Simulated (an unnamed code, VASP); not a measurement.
## Two plane-wave programs on C

```xyz
2
Lattice="0.0000 1.7235 1.8981 1.7235 0.0000 1.8981 1.7235 1.7235 0.0000" Properties=species:S:1:pos:R:3 pbc="T T T"
C     1.7235    1.7235    1.8981
C     2.5852    2.5852    2.8471
```

Alike in both runs: task single point; functional LDA; k mesh 12 × 12 × 12; occupations gaussian, width 0.05 eV; no spin polarisation.

```csv
,VASP,unnamed code
version,VASP 6.6.1,unnamed code
potentials or method,"VASP PAW LDA potentials, release 64 (C), cutoff 520 eV","scalar-relativistic, plane waves, PAW"
valence electrons in the cell,8,8
```

|  | VASP | unnamed code | unnamed code less VASP |
| --- | --- | --- | --- |
| gap on the k mesh at the Fermi level (eV) | 2.93 | 2.94 | +0.008 |
| least direct gap on the mesh (eV) | 4.72 | 4.71 | -0.002 |
| pressure (GPa) | -8.8 | -10.4 | -1.55 |
| traceless stress, the component that is largest in VASP (GPa) | -65.56 | -65.65 | -0.085 |

LDA's correlation is that of Perdew and Zunger in VASP and of Perdew and Wang (1992) in the unnamed code.

Cost of the runs:

- unnamed code: 1.3 s of wall time on 1 thread of an Arm Neoverse V2, started by `dft run input.yaml --threads 1 --pin off --max-ram 2048MiB --backend cpu --events-out ev --progress --plain --runs-dir out`.

Each run was timed once on a shared host, so it is rough. A time includes anything else that the run computed. The unnamed code was a development build. These times show the scale of the cost.
